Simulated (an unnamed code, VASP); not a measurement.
Two plane-wave programs on Ti3H

File INCAR:

```
SYSTEM = Ti3H
ALGO = Normal ; DIPOL = 0.5 0.5 0.311
EDIFF = 1E-6 ; ENCUT = 520
GGA = PE ; IDIPOL = 3
ISIF = 2 ; ISMEAR = 0
LASPH = .TRUE. ; LCHARG = .TRUE.
LDIPOL = .TRUE. ; LELF = .TRUE.
LREAL = .FALSE. ; LVACPOTAV = .TRUE.
LVHAR = .TRUE. ; LWAVE = .FALSE.
NBANDS = 47 ; NELM = 100
PREC = Accurate ; SIGMA = 0.1
```

File KPOINTS:

```
k-points
0
G
  6 6 1
  0 0 0
```

File POSCAR:

```
Ti3H
1.0
    4.6037402166      0.0000000000      0.0000000000
   -2.3018701083      3.9869559800      0.0000000000
    0.0000000000      0.0000000000     22.4968207969
Ti H
6 2
Direct
    0.6666666667      0.3333333333      0.1778029010
    0.3333333333      0.6666666667      0.2195747826
    0.0000000000      0.0000000000      0.2613466643
    0.6666666667      0.3333333333      0.2980472831
    0.3333333333      0.6666666667      0.3304570154
    0.0000000000      0.0000000000      0.3776898467
    0.1931888214      0.8068111786      0.4119169051
    0.4734778453      0.5265221547      0.4119169051
```

Input for the unnamed code:

```yaml
crystal:
  lattice:
    - [4.6037402166, 0.0, 0.0]
    - [-2.3018701083, 3.98695598, 0.0]
    - [0.0, 0.0, 22.4968207969]
  atoms:
    - { symbol: Ti, position: [0.6666666667, 0.3333333333, 0.177802901] }
    - { symbol: Ti, position: [0.3333333333, 0.6666666667, 0.2195747826] }
    - { symbol: Ti, position: [0.0, 0.0, 0.2613466643] }
    - { symbol: Ti, position: [0.6666666667, 0.3333333333, 0.2980472831] }
    - { symbol: Ti, position: [0.3333333333, 0.6666666667, 0.3304570154] }
    - { symbol: Ti, position: [0.0, 0.0, 0.3776898467] }
    - { symbol: H, position: [0.1931888214, 0.8068111786, 0.4119169051] }
    - { symbol: H, position: [0.4734778453, 0.5265221547, 0.4119169051] }
basis:
  ecutwfc: 420
kpoints:
  mp_grid: { grid: [6, 6, 1] }
hamiltonian:
  xc: pbe
  pseudopotentials: { kind: paw, paw: { folder: soft_1 } }
scf:
  occupations: { method: gaussian, width: 0.1 }
output:
  forces: true
  eigenvalues: true
efield:
  axis: 3
  dipole_correction: true
  ramp_width: 0.04
```

Alike in both runs: task single point; functional PBE; k mesh 6 × 6 × 1; occupations gaussian, width 0.1 eV; no spin polarisation.

|  | VASP | unnamed code |
| --- | --- | --- |
| version | VASP 6.6.1 | unnamed code |
| potentials or method | VASP PAW PBE potentials, release 64 (Ti_sv, H) | scalar-relativistic, plane waves, PAW |
| plane-wave cutoff (eV) | 520 | 420 |
| valence electrons in the cell | 74 | 74 |

```tsv
	VASP	unnamed code	unnamed code less VASP
gap on the k mesh at the Fermi level (eV)	none	none	-
rms of the force components (eV/Å)	0.643	0.642	-0.0005
work function, face that differs most (eV)	4.00	4.00	-0.004
```

Atom by atom the forces differ by 0.005 eV/Å (rms over components). A gap of «none» marks a metal or a gap that the smearing closes. The functional is the same, so the differences come from potentials, cutoffs and numerics.

Cost of the runs:

|  | unnamed code | VASP |
| --- | --- | --- |
| wall time | 22 s | not given |
| run on | 1 thread | 1 core |
| processor | Intel Xeon Platinum 8488C (Sapphire Rapids) | Intel Xeon Platinum 8488C (Sapphire Rapids) |
| launch command | `dft run input.yaml --threads 1 --pin off --max-ram 3072MiB --backend cpu --events-out ev --progress --plain --runs-dir out` | `mpirun -np 1 vasp_std > vasp.out` |

Each time is that of a single run on a shared host, so it is rough. A run may also have computed things that aren't shown. The unnamed code was a development build. These times show the scale of the cost.
